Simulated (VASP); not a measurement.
# Si62P (a cell with a defect) in VASP: single point with PBE+D3(BJ)

Aim: the single point of Si62P (a cell with a defect) with PBE+D3(BJ).

Program: VASP 6.6.1. These are calculated values, not measurements. Logs are shortened: lines on timing, memory, paths and dates and some standing lists are left out, and cuts for length are marked.

**1. The cell of the first run**

The cell holds a defect, 63 atoms: a = 10.860 Å, b = 10.860 Å, c = 10.860 Å, α = 90.00°, β = 90.00°, γ = 90.00°.

**2. Single point, PBE+D3(BJ), collinear spin**

File INCAR:

```
ALGO = Normal
EDIFF = 1E-6
ENCUT = 520
GGA = PE
ISIF = 2
ISMEAR = 0
ISPIN = 2
IVDW = 12
LASPH = True
LCHARG = True
LELF = True
LORBIT = 11
LREAL = Auto
LVHAR = True
LWAVE = False
MAGMOM = 0 0 0 0 0 0 0 0 0 0 0 0 0 0 0 0 0 0 0 0 0 0 0 0 0 0 0 0 0 0 0 0 0 0 0 0 0 0 0 0 0 0 0 0 0 0.16 0 0 0 0 0 0 0 0 0 0 0 0 0 0 0 0 0
NBANDS = 168
NELM = 150
PREC = Accurate
SIGMA = 0.05
```

File KPOINTS:

```
k-points
0
Gamma
  1 1 1
```

File POSCAR:

```
Si62P
1.0
   10.8600000000      0.0000000000      0.0000000000
    0.0000000000     10.8600000000      0.0000000000
    0.0000000000      0.0000000000     10.8600000000
Si P
62 1
Direct
    0.5005800184     -0.0001645488     -0.0005180479
    0.6254173112      0.1234566298      0.1262785451
    0.7501945672      0.2468636280      0.0016956722
    0.8748279926      0.3748221915      0.1242399632
    0.7495113260     -0.0009463168      0.2538213628
    0.8772029466      0.1265542357      0.3735162063
    0.0073514733      0.0075150092      0.0026933702
    0.1371093002      0.1376520258      0.1227085635
    0.2672540516      0.2599951197     -0.0046362799
    0.6261124309      0.6312941068      0.1194632597
    0.7544091160      0.7555745856      0.0017105893
    0.8806578269      0.8816855433      0.1271925414
    0.2505913444      0.0038204420      0.2492889503
    0.3757842541      0.1326264273      0.3689964088
    0.4976222836      0.2589372928      0.2358257827
    0.6222724678      0.3773405157      0.3704182320
    0.7469021179      0.5012639042      0.2450723757
    0.8734553407      0.6267928177      0.3736442910
    0.4991033149      0.0031731123      0.4974008287
    0.6296139963      0.1256103131      0.6202982505
    0.7510526703      0.2534938306      0.4967704420
    0.8674690608      0.3780614180      0.6321825967
    0.7507482505      0.0002728361      0.7493816759
    0.8776315838      0.1252260589      0.8732062615
    0.0006044199      0.4995987109      0.0000021179
    0.1265907919      0.6221851750      0.1264957643
    0.2518775322      0.7476850829      0.0025349908
    0.3746005525      0.8765918048      0.1255687845
    0.0025485267      0.2519730203      0.2489095764
    0.1218828729      0.3769563536      0.3784243094
    0.2519825967      0.4957801105      0.2490699816
    0.3751566298      0.6229855433      0.3729070902
    0.4993976980      0.7487333333      0.2476993554
    0.6240529466      0.8727353591      0.3764743094
   -0.0003267035     -0.0001013812      0.4997237569
    0.1247153775      0.1249119705      0.6241599448
    0.2490830571      0.2506441989      0.4993618785
    0.3748449355      0.3745225599      0.6243677716
    0.4999649171      0.5003712707      0.5002180479
    0.6234174033      0.6235187845      0.6285357274
    0.7486738490      0.7479121547      0.5024052486
    0.8751032228      0.8745139042      0.6247835175
    0.2457785451     -0.0037334254      0.7501583794
    0.3750093923      0.1208009208      0.8707222836
    0.4987174033      0.2452126151      0.7463258748
    0.6082456722      0.3663918048      0.8887264273
    0.7363584715      0.4974301105      0.7638817680
    0.8723936464      0.6234379374      0.8770058011
    0.0014970534      0.7501011971      0.2498269797
    0.1259604972      0.8769970534      0.3735807551
   -0.0048665746      0.5016023020      0.5055899632
    0.1266377532      0.6284920810      0.6253336096
    0.2516815838      0.7508715470      0.4977699816
    0.3745976980      0.8764011050      0.6240279926
    0.0000453039      0.2513240331      0.7493652855
    0.1275140884      0.3761389503      0.8747229282
    0.2533664825      0.5006213628      0.7520584715
    0.3794067219      0.6245313076      0.8796174033
    0.4988779006      0.7499475138      0.7524602210
    0.6262088398      0.8758037753      0.8747910681
   -0.0022468692      0.7480922652      0.7513976059
    0.1231755064      0.8723061694      0.8771501842
    0.4171031308      0.3913050645      0.0778154696
```

Potentials or basis: VASP PAW PBE potentials, release 64 (Si, P).

The run is started by

```bash
$ cat potpaw_PBE.64/Si/POTCAR potpaw_PBE.64/P/POTCAR > POTCAR
$ mpirun -np 1 vasp_gam > vasp.out
```

OUTCAR:

```text
EDIFF = 1E-6
   ENCUT = 520
   GGA = PE
   ISIF = 2
   ISMEAR = 0
   ISPIN = 2
   IVDW = 12
   LASPH = True
   LORBIT = 11
   LREAL = Auto
   NELM = 150
   PREC = Accurate
 IVDW          = 12

 ion  position               nearest neighbor table
   1  0.501  1.000  0.999-  60 2.35   2 2.35  28 2.35  44 2.35
   2  0.625  0.123  0.126-   3 2.34  15 2.35   1 2.35   5 2.36
   3  0.750  0.247  0.002-   2 2.34   4 2.35  46 2.36  24 2.37
   4  0.875  0.375  0.124-  25 2.35   3 2.35  29 2.35  17 2.35
   5  0.750  0.999  0.254-  34 2.35   6 2.35  12 2.35   2 2.36
   6  0.877  0.127  0.374-   5 2.35  29 2.35  35 2.35  21 2.36
   7  0.007  0.008  0.003-  12 2.36  24 2.37  62 2.37   8 2.38
   8  0.137  0.138  0.123-  13 2.35  29 2.36   9 2.38   7 2.38
   9  0.267  0.260  0.995-  63 2.34  44 2.34  56 2.37   8 2.38
  10  0.626  0.631  0.119-  11 2.32  33 2.34  17 2.36
  11  0.754  0.756  0.002-  10 2.32  48 2.35  60 2.35  12 2.37
  12  0.881  0.882  0.127-  49 2.35   5 2.35   7 2.36  11 2.37
  13  0.251  0.004  0.249-  14 2.34   8 2.35  28 2.35  50 2.36
  14  0.376  0.133  0.369-  13 2.34  37 2.35  19 2.39  15 2.39
  15  0.498  0.259  0.236-   2 2.35  16 2.37  14 2.39  63 2.40
  16  0.622  0.377  0.370-  17 2.34  39 2.35  15 2.37  21 2.38
[... 39 lines left out ...]
  56  0.128  0.376  0.875-  57 2.34  25 2.36  55 2.37   9 2.37
  57  0.253  0.501  0.752-  56 2.34  38 2.35  58 2.37  52 2.39
  58  0.379  0.625  0.880-  59 2.33  27 2.34  57 2.37
  59  0.499  0.750  0.752-  58 2.33  40 2.35  60 2.35  54 2.38
  60  0.626  0.876  0.875-   1 2.35  23 2.35  11 2.35  59 2.35
  61  0.998  0.748  0.751-  52 2.35  62 2.35  48 2.36  42 2.36
  62  0.123  0.872  0.877-  43 2.34  61 2.35   7 2.37  27 2.37
  63  0.417  0.391  0.078-   9 2.34  15 2.40  31 2.82  46 2.93

  LATTYP: Found a simple cubic cell.
 ALAT       =    10.8600000000

  Lattice vectors:

 A1 = (  10.8600000000,   0.0000000000,   0.0000000000)
 A2 = (   0.0000000000,  10.8600000000,   0.0000000000)
 A3 = (   0.0000000000,   0.0000000000,  10.8600000000)

Analysis of symmetry for initial positions (statically):
=====================================================================
 Subroutine PRICEL returns:
 Original cell was already a primitive cell.

 Routine SETGRP: Setting up the symmetry group for a
 simple cubic supercell.

 Subroutine GETGRP returns: Found  1 space group operations
 (whereof  1 operations were pure point group operations)
 out of a pool of 48 trial point group operations.

The static configuration has the point symmetry C_1 .

Analysis of symmetry for dynamics (positions and initial velocities):
=====================================================================
 Subroutine PRICEL returns:
 Original cell was already a primitive cell.

 Routine SETGRP: Setting up the symmetry group for a
 simple cubic supercell.

 Subroutine GETGRP returns: Found  1 space group operations
[... 263 lines left out ...]

 E-fermi :   6.1377     XC(G=0):  -9.3435

 val. band max:        6.0630625482   @ k =   0.0000   0.0000   0.0000
 cond. band min:       6.2151457605   @ k =   0.0000   0.0000   0.0000
 fundamental gap:      0.1520832123
 Fermi energy:         6.1376591467

 spin component 1

 k-point     1 :       0.0000    0.0000    0.0000
  band No.  band energies     occupation
      1      -6.2475      1.00000
      2      -5.4763      1.00000
      3      -5.1541      1.00000
      4      -5.1451      1.00000
      5      -5.1392      1.00000
      6      -5.1322      1.00000
[... 130 lines left out ...]
    137       6.8843      0.00000
    138       6.9261      0.00000
 Fermi energy:         6.1376591467

 spin component 2

 k-point     1 :       0.0000    0.0000    0.0000
  band No.  band energies     occupation
      1      -6.2324      1.00000
      2      -5.4551      1.00000
      3      -5.1456      1.00000
      4      -5.1330      1.00000
      5      -5.1279      1.00000
      6      -5.1101      1.00000
[... 130 lines left out ...]
    137       6.8980      0.00000
    138       6.9402      0.00000
 [bands above 138 left out]

------------------------ aborting loop because EDIFF is reached ----------------------------------------

 Edisp (eV)  -19.84665

 E6    (eV) :   -11.6319

 E8    (eV) :    -8.2147

  FORCE on cell =-STRESS in cart. coord.  units (eV):
  Direction    XX          YY          ZZ          XY          YZ          ZX
  --------------------------------------------------------------------------------------
  -------------------------------------------------------------------------------------
  Total      -8.36264    -2.09150    -8.84188     1.48354     0.54335    -2.86902
  in kB     -10.46080    -2.61624   -11.06027     1.85576     0.67968    -3.58885
  external pressure =       -8.05 kB  Pullay stress =        0.00 kB

 VOLUME and BASIS-vectors are now :
 -----------------------------------------------------------------------------
  energy-cutoff  :      520.00
  volume of cell :     1280.82
      direct lattice vectors                 reciprocal lattice vectors
    10.860000000  0.000000000  0.000000000     0.092081031  0.000000000  0.000000000
     0.000000000 10.860000000  0.000000000     0.000000000  0.092081031  0.000000000
     0.000000000  0.000000000 10.860000000     0.000000000  0.000000000  0.092081031

 POSITION                                       TOTAL-FORCE (eV/Angst)
 -----------------------------------------------------------------------------------
      5.43630     10.85821     10.85437         0.011965      0.004265     -0.003844
      6.79203      1.34074      1.37138         0.012934     -0.018242      0.005586
      8.14711      2.68094      0.01842         0.009270      0.000293      0.005780
      9.50063      4.07057      1.34925         0.004405      0.003137     -0.003656
      8.13969     10.84972      2.75650        -0.001047     -0.001502     -0.006400
      9.52642      1.37438      4.05639        -0.009377     -0.006025      0.007746
[... 55 lines left out ...]
      1.33769      9.47324      9.52585         0.004838      0.007003     -0.011253
      4.52974      4.24957      0.84508        -0.380149     -0.357694      0.767401
 -----------------------------------------------------------------------------------
    total drift:                               -0.003348      0.000562     -0.001956

  FREE ENERGIE OF THE ION-ELECTRON SYSTEM (eV)
  ---------------------------------------------------
  free  energy   TOTEN  =      -351.9680542200 eV

  energy  without entropy=     -351.9649011428  energy(sigma->0) =     -351.96647768

 total charge

# of ion       s       p       d       tot
------------------------------------------
    1        0.738   0.961   0.000   1.699
    2        0.741   0.960   0.000   1.700
    3        0.743   0.949   0.000   1.693
    4        0.739   0.958   0.000   1.697
    5        0.742   0.956   0.000   1.697
    6        0.739   0.954   0.000   1.694
[... 55 lines left out ...]
   62        0.743   0.944   0.000   1.687
   63        1.125   1.295   0.000   2.420
--------------------------------------------------
tot         47.177  59.818   0.000 106.995

 magnetization (x)

# of ion       s       p       d       tot
------------------------------------------
    1       -0.000  -0.000   0.000  -0.000
    2       -0.000   0.003   0.000   0.003
    3        0.002   0.004   0.000   0.006
    4       -0.000  -0.001   0.000  -0.001
    5        0.002   0.004   0.000   0.006
    6        0.000   0.003   0.000   0.003
[... 55 lines left out ...]
   62       -0.000   0.002   0.000   0.002
   63        0.007  -0.004   0.000   0.003
--------------------------------------------------
tot          0.067   0.256   0.000   0.323
```

Wall time 21 min (1 thread of Intel Xeon 8481C, shared host); peak memory 1.5 GiB.

What came out:

```yaml
Free_energy: -351.9681 eV
Pressure: -0.8 GPa
Largest_force: 0.928 eV/Å
Net_moment: 0.97 μB per cell
Site_moments: Si -0.00, +0.00, +0.01, +0.02, +0.08, +0.05 (each value once); P +0.00 μB
Valence_electrons_inside_the_program's_atomic_spheres: Si 1.70, 1.69, 1.68, 1.66, 1.65, 1.64, 1.62, 1.67 (each value once); P 2.42
Dispersion_energy_per_atom: -0.315 eV
```

Forces in eV/Å, atoms in the order of the input:
```
Si   0.012  0.004 -0.004
Si   0.013 -0.018  0.006
Si   0.009  0.000  0.006
Si   0.004  0.003 -0.004
Si  -0.001 -0.002 -0.006
Si  -0.009 -0.006  0.008
Si  -0.035 -0.033 -0.025
Si  -0.078 -0.079  0.031
Si  -0.099 -0.105  0.106
Si  -0.001  0.032 -0.017
Si  -0.011  0.003 -0.023
Si  -0.015 -0.018 -0.004
Si  -0.001 -0.008  0.009
Si  -0.020  0.023 -0.037
Si  -0.031  0.017 -0.105
Si  -0.024 -0.012 -0.032
Si  -0.028 -0.006 -0.037
Si  -0.011  0.009 -0.018
Si   0.007  0.042 -0.034
Si  -0.014  0.012  0.003
Si  -0.020  0.015 -0.014
Si   0.040  0.013 -0.047
Si   0.011  0.019 -0.010
Si   0.013  0.011 -0.011
Si   0.009  0.007 -0.003
Si   0.013  0.014 -0.013
Si   0.025  0.008 -0.015
Si  -0.006  0.005 -0.004
Si  -0.016 -0.003  0.006
Si   0.063 -0.004 -0.063
Si   0.093 -0.022 -0.132
Si   0.009 -0.010 -0.022
Si  -0.002  0.009 -0.018
Si   0.008  0.004  0.002
Si  -0.003 -0.002  0.000
Si   0.009  0.007 -0.003
Si   0.013  0.002 -0.005
Si   0.005  0.008 -0.001
Si   0.004 -0.001 -0.012
Si  -0.006  0.008 -0.019
Si   0.000  0.004 -0.004
Si   0.000  0.008  0.000
Si   0.013  0.017 -0.002
Si  -0.003  0.013  0.030
Si   0.003  0.036  0.028
Si   0.088  0.047 -0.033
Si   0.046 -0.015 -0.043
Si   0.016  0.007 -0.007
Si   0.005  0.002 -0.016
Si  -0.001 -0.007  0.007
Si   0.050 -0.003 -0.049
Si   0.025 -0.015  0.019
Si   0.010 -0.011 -0.004
Si   0.000  0.040 -0.043
Si   0.028  0.028  0.004
Si   0.032  0.005  0.034
Si   0.069  0.012  0.045
Si   0.043  0.146 -0.079
Si   0.005  0.064 -0.061
Si   0.002  0.023 -0.016
Si   0.016  0.003 -0.006
Si   0.005  0.007 -0.011
P   -0.380 -0.358  0.767
```

Caveat: the k points lie up to 0.58 Å⁻¹ apart.
